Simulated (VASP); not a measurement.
# As3S (Pm-3m) in VASP: relaxation of cell and atoms with r2SCAN

Aim: the relaxation of cell and atoms of As3S with r2SCAN.

Everything below comes from runs of VASP 6.6.1. Logs are shortened: lines on timing, memory, paths and dates and some standing lists are left out, and cuts for length are marked.

### Step 1. The cell of the first run

Symmetry: Pm-3m, No. 221, cubic system. The conventional cell has a = 4.192 Å, b = 4.192 Å, c = 4.192 Å, α = 90.00°, β = 90.00°, γ = 90.00°. Within 3.9 Å of As (site symmetry 4/mmm) lie 8 As at 2.96 Å and 4 S at 2.96 Å. S (site symmetry m-3m) has 12 As at 2.96 Å within 3.9 Å.

### Step 2. Relaxation of cell and atoms, r2SCAN

POSCAR

```
As3S
1.0
    4.1917199809      0.0000000000      0.0000000000
    0.0000000000      4.1917199809      0.0000000000
    0.0000000000      0.0000000000      4.1917199809
As S
3 1
Direct
    0.0000000000      0.5000000000      0.5000000000
    0.5000000000      0.0000000000      0.5000000000
    0.5000000000      0.5000000000      0.0000000000
    0.0000000000      0.0000000000      0.0000000000
```

INCAR.step1

```
PREC = Accurate ; ENCUT = 600
ISMEAR = 0 ; SIGMA = 0.1
LREAL = F ; LASPH = T
NELM = 100 ; GGA = PE
ALGO = Normal ; EDIFF = 1E-4
LWAVE = T ; LCHARG = F
```

INCAR.step2

```
PREC = Accurate ; ENCUT = 600
EDIFF = 1E-6 ; ISMEAR = 0
SIGMA = 0.1 ; LREAL = F
LASPH = T ; NELM = 100
ALGO = Normal ; ISIF = 3
LWAVE = F ; LCHARG = F
METAGGA = R2SCAN ; LMIXTAU = T
IBRION = 2 ; NSW = 100
EDIFFG = -0.01 ; ISTART = 1
```

KPOINTS

```
regular mesh
0
Gamma
  12 12 12
```

Potentials or basis: VASP PAW PBE potentials, release 64 (As, S).

Started as:

```bash
cat potpaw_PBE.64/As/POTCAR potpaw_PBE.64/S/POTCAR > POTCAR
cp INCAR.step1 INCAR
mpirun -np 1 vasp_std > vasp.out
cp INCAR.step2 INCAR
mpirun -np 1 vasp_std > vasp.out
```

OUTCAR:

```text
PREC = Accurate
   ENCUT = 600
   EDIFF = 1E-6
   ISMEAR = 0
   LREAL = F
   LASPH = T
   NELM = 100
   ISIF = 3
   METAGGA = R2SCAN
   IBRION = 2
   NSW = 100
   EDIFFG = -0.01
   ISTART = 1

 ion  position               nearest neighbor table
   1  0.000  0.500  0.500-
   2  0.500  0.000  0.500-
   3  0.500  0.500  0.000-
   4  0.000  0.000  0.000-

  LATTYP: Found a simple cubic cell.
 ALAT       =     4.1917199809

  Lattice vectors:

 A1 = (   4.1917199809,   0.0000000000,   0.0000000000)
 A2 = (   0.0000000000,   4.1917199809,   0.0000000000)
 A3 = (   0.0000000000,   0.0000000000,   4.1917199809)

Analysis of symmetry for initial positions (statically):
=====================================================================
 Subroutine PRICEL returns:
 Original cell was already a primitive cell.

 Routine SETGRP: Setting up the symmetry group for a
 simple cubic supercell.

 Subroutine GETGRP returns: Found 48 space group operations
 (whereof 48 operations were pure point group operations)
 out of a pool of 48 trial point group operations.

The static configuration has the point symmetry O_h .

Analysis of symmetry for dynamics (positions and initial velocities):
=====================================================================
 Subroutine PRICEL returns:
 Original cell was already a primitive cell.

 Routine SETGRP: Setting up the symmetry group for a
 simple cubic supercell.

 Subroutine GETGRP returns: Found 48 space group operations
 (whereof 48 operations were pure point group operations)
 out of a pool of 48 trial point group operations.

The dynamic configuration has the point symmetry O_h .

 Subroutine INISYM returns: Found 48 space group operations
 (whereof 48 operations are pure point group operations),
 and found     1 'primitive' translations

----------------------------------------------------------------------------------------

                                     Primitive cell

  volume of cell :      73.6507

  direct lattice vectors                    reciprocal lattice vectors
     4.191719981  0.000000000  0.000000000     0.238565554  0.000000000  0.000000000
     0.000000000  4.191719981  0.000000000     0.000000000  0.238565554  0.000000000
     0.000000000  0.000000000  4.191719981     0.000000000  0.000000000  0.238565554

  length of vectors
     4.191719981  4.191719981  4.191719981     0.238565554  0.238565554  0.238565554

  position of ions in fractional coordinates (direct lattice)
     0.000000000  0.500000000  0.500000000
     0.500000000  0.000000000  0.500000000
     0.500000000  0.500000000  0.000000000
     0.000000000  0.000000000  0.000000000

  ion indices of the primitive-cell ions
   primitive index   ion index
                 1           1
                 2           2
                 3           3
                 4           4

----------------------------------------------------------------------------------------

 KPOINTS: regular mesh

Automatic generation of k-mesh.
 Grid dimensions read from file:
 generate k-points for:   12   12   12

 Generating k-lattice:

[... 70 lines left out ...]
   TEBEG  =    0.0;   TEEND  =   0.0 temperature during run
   PSTRESS=    0.0 pullay stress
   NELECT =      21.0000    total number of electrons
   NUPDOWN=      -1.0000    fix difference up-down
   EMIN   =  10.00;   EMAX   =-10.00  energy-range for DOS
   EFERMI =   0.00;   METHOD = LEGACY
   ISMEAR =     0;   SIGMA  =   0.10  broadening in eV -4-tet -1-fermi 0-gaus
   EFERMI_NEDOS =   21; number of points for ismear=-14 and -15
   IALGO  =     38    algorithm
   IMIX   =      4    mixing-type and parameters
     AMIX     =   0.40;   BMIX     =  1.00
     AMIX_MAG =   1.60;   BMIX_MAG =  1.00
  volume/ion in A,a.u.               =      18.41       124.25
  Fermi-wavevector in a.u.,A,eV,Ry     =   1.077513  2.036203 15.796817  1.161033
  Thomas-Fermi vector in A             =   2.213426
   LORBIT       =      0    0 simple, 1 ext, 2 COOP (PROOUT), +10 PAW based schemes
   METAGGA = R2SCAN    functional components
   LHFCALC =     F    Hartree Fock is set to
   AEXX    =    0.0000 exact exchange contribution
   IVDW    =     0    specifies the selected vdW correction
   LEPSILON=     F    determine dielectric tensor
   LRPA    =     F    only Hartree local field effects (RPA)
 conjugate gradient relaxation of ions
 non-spin polarized calculation
 Gauss-broadening in eV      SIGMA  =   0.10
  energy-cutoff  :      600.00
  volume of cell :       73.65
 maximum number of plane-waves:      2517
 NGX is ok and might be reduce to    36

--------------------------------------- Ionic step        1  -------------------------------------------

 number of electron      21.0000000 magnetization

 Free energy of the ion-electron system (eV)
  ---------------------------------------------------
  ext. energy  EPLUGINS =         0.00000000
  ---------------------------------------------------
  free energy    TOTEN  =       -48.69334007 eV

  energy without entropy =      -48.67804599  energy(sigma->0) =      -48.68569303

------------------------ aborting loop because EDIFF is reached ----------------------------------------

  FORCE on cell =-STRESS in cart. coord.  units (eV):
  Direction    XX          YY          ZZ          XY          YZ          ZX
  --------------------------------------------------------------------------------------
  -------------------------------------------------------------------------------------
  Total       -0.1187474     -0.1187474     -0.1187474     -0.0000000     -0.0000000      0.0000000
  in kB       -2.5831985     -2.5831985     -2.5831985     -0.0000000     -0.0000000      0.0000000
  external PRESSURE =      -2.5831985 kB  Pullay stress =       0.0000000 kB

 VOLUME and BASIS-vectors are now :
 -----------------------------------------------------------------------------
  energy-cutoff  :      600.00
  volume of cell :       73.65
      direct lattice vectors                 reciprocal lattice vectors
     4.191719981  0.000000000  0.000000000     0.238565554  0.000000000  0.000000000
     0.000000000  4.191719981  0.000000000     0.000000000  0.238565554  0.000000000
     0.000000000  0.000000000  4.191719981     0.000000000  0.000000000  0.238565554

 POSITION                                       TOTAL-FORCE (eV/Angst)
 -----------------------------------------------------------------------------------
      0.00000      2.09586      2.09586         0.000000      0.000000      0.000000
      2.09586      0.00000      2.09586         0.000000      0.000000      0.000000
      2.09586      2.09586      0.00000         0.000000      0.000000      0.000000
      0.00000      0.00000      0.00000         0.000000      0.000000      0.000000
 -----------------------------------------------------------------------------------
    total drift:                                0.000000      0.000000      0.000000

  FREE ENERGIE OF THE ION-ELECTRON SYSTEM (eV)
  ---------------------------------------------------
  free  energy   TOTEN  =       -48.6933400670 eV

  energy  without entropy=      -48.6780459907  energy(sigma->0) =      -48.68569303

--------------------------------------- Ionic step        2  -------------------------------------------

 number of electron      21.0000000 magnetization

 Free energy of the ion-electron system (eV)
  ---------------------------------------------------
  ext. energy  EPLUGINS =         0.00000000
  ---------------------------------------------------
  free energy    TOTEN  =       -48.69351728 eV

  energy without entropy =      -48.67827396  energy(sigma->0) =      -48.68589562

 E-fermi :   6.6155     XC(G=0): -11.4014

 val. band max:        6.6001729358   @ k =   0.2500   0.0833   0.0833
 cond. band min:       6.6213541191   @ k =   0.4167   0.4167   0.1667
 fundamental gap:      0.0211811833
 Fermi energy:         6.6154520982

 k-point     1 :       0.0000    0.0000    0.0000
  band No.  band energies     occupation
      1      -9.7828      2.00000
      2      -4.7296      2.00000
      3      -2.4216      2.00000
      4      -2.4216      2.00000
      5       0.3765      2.00000
      6       0.3765      2.00000
      7       0.3765      2.00000
      8       5.8549      2.00000
      9       5.8549      2.00000
     10       5.8549      2.00000
     11       7.4339      0.00000
     12       7.4339      0.00000
     13       7.4339      0.00000
     14      11.8727      0.00000
[... 377 lines left out ...]
      1      -7.8261      2.00000
      2      -6.2372      2.00000
      3      -4.9252      2.00000
      4      -3.8425      2.00000
      5       2.0548      2.00000
      6       2.6075      2.00000
      7       2.7291      2.00000
      8       3.7650      2.00000
      9       4.0841      2.00000
     10       5.1108      2.00000
     11       5.5631      2.00000
     12       6.9472      0.00000
     13       7.7871      0.00000
     14       8.2343      0.00000

 [... further k-points ...]

------------------------ aborting loop because EDIFF is reached ----------------------------------------

  FORCE on cell =-STRESS in cart. coord.  units (eV):
  Direction    XX          YY          ZZ          XY          YZ          ZX
  --------------------------------------------------------------------------------------
  -------------------------------------------------------------------------------------
  Total        0.0385762      0.0385762      0.0385762     -0.0000000     -0.0000000     -0.0000000
  in kB        0.8427920      0.8427920      0.8427920     -0.0000000     -0.0000000     -0.0000000
  external PRESSURE =       0.8427920 kB  Pullay stress =       0.0000000 kB

 VOLUME and BASIS-vectors are now :
 -----------------------------------------------------------------------------
  energy-cutoff  :      600.00
  volume of cell :       73.33
      direct lattice vectors                 reciprocal lattice vectors
     4.185716717  0.000000000  0.000000000     0.238907711  0.000000000  0.000000000
    -0.000000000  4.185716717  0.000000000    -0.000000000  0.238907711  0.000000000
    -0.000000000 -0.000000000  4.185716717    -0.000000000 -0.000000000  0.238907711

 POSITION                                       TOTAL-FORCE (eV/Angst)
 -----------------------------------------------------------------------------------
     -0.00000      2.09286      2.09286        -0.000000     -0.000000      0.000000
      2.09286      0.00000      2.09286         0.000000     -0.000000      0.000000
      2.09286      2.09286      0.00000        -0.000000      0.000000      0.000000
      0.00000      0.00000      0.00000         0.000000      0.000000      0.000000
 -----------------------------------------------------------------------------------
    total drift:                                0.000000      0.000000      0.000000

  FREE ENERGIE OF THE ION-ELECTRON SYSTEM (eV)
  ---------------------------------------------------
  free  energy   TOTEN  =       -48.6935172778 eV

  energy  without entropy=      -48.6782739600  energy(sigma->0) =      -48.68589562

 reached required accuracy - stopping structural energy minimisation
```

Wall time 11 min (1 thread of Intel Xeon 8259CL, shared host); peak memory 0.3 GiB.

Results:

```yaml
Free_energy: -48.6935 eV
Relaxed_volume: 18.33 Å³/atom
Relaxed_cell: a = 4.186 Å, b = 4.186 Å, c = 4.186 Å, α = 90.00°, β = 90.00°, γ = 90.00°
Space_group_after_relaxing_to_0.1_Å: Pm-3m (No. 221)
Energy_gained_by_relaxing: 0.0 meV/atom
Ionic_steps: 2
Pressure_after_relaxing: 0.1 GPa
Band_gap_on_the_k_mesh: zero (an odd number of electrons rules out a gap without spin polarisation)
```

Step by step:
```
step  energy change (eV)  largest force (eV/Å)  pressure (GPa)  volume (Å³)
   1              0.0000                0.0000           -0.26        73.65
   2             -0.0002                0.0000            0.08        73.33
```

Final structure:
```yaml
crystal:
  lattice:
    - [4.18572, 0.00000, 0.00000]
    - [0.00000, 4.18572, 0.00000]
    - [0.00000, 0.00000, 4.18572]
  atoms:
    - { symbol: As, position: [0.00000, 0.50000, 0.50000] }
    - { symbol: As, position: [0.50000, 0.00000, 0.50000] }
    - { symbol: As, position: [0.50000, 0.50000, 0.00000] }
    - { symbol: S, position: [0.00000, 0.00000, 0.00000] }
```

Levels at points of the mesh, in eV from the Fermi level:
| k point | band 8 | band 9 | band 10 | band 11 | band 12 | band 13 | band 14 |
| --- | --- | --- | --- | --- | --- | --- | --- |
| (0.00, 0.00, 0.00) | -0.76 | -0.76 | -0.76 | 0.82 | 0.82 | 0.82 | 5.26 |
| (0.50, 0.00, 0.00) | -3.84 | -2.67 | -1.57 | 0.27 | 0.65 | 1.35 | 1.35 |
| (0.50, 0.50, 0.00) | -3.21 | -2.96 | -1.74 | -1.60 | -1.60 | 2.47 | 2.47 |
| (0.50, 0.50, 0.50) | -7.27 | 1.88 | 1.88 | 1.88 | 4.49 | 4.49 | 4.67 |

Caveat: the PAW data sets were made with another functional, which shifts forces and pressure a little; an odd number of electrons without spin polarisation forces a metal; a magnetic or distorted state may lie lower.

The gap in the log of VASP goes by the Fermi energy; the results here count the filled bands.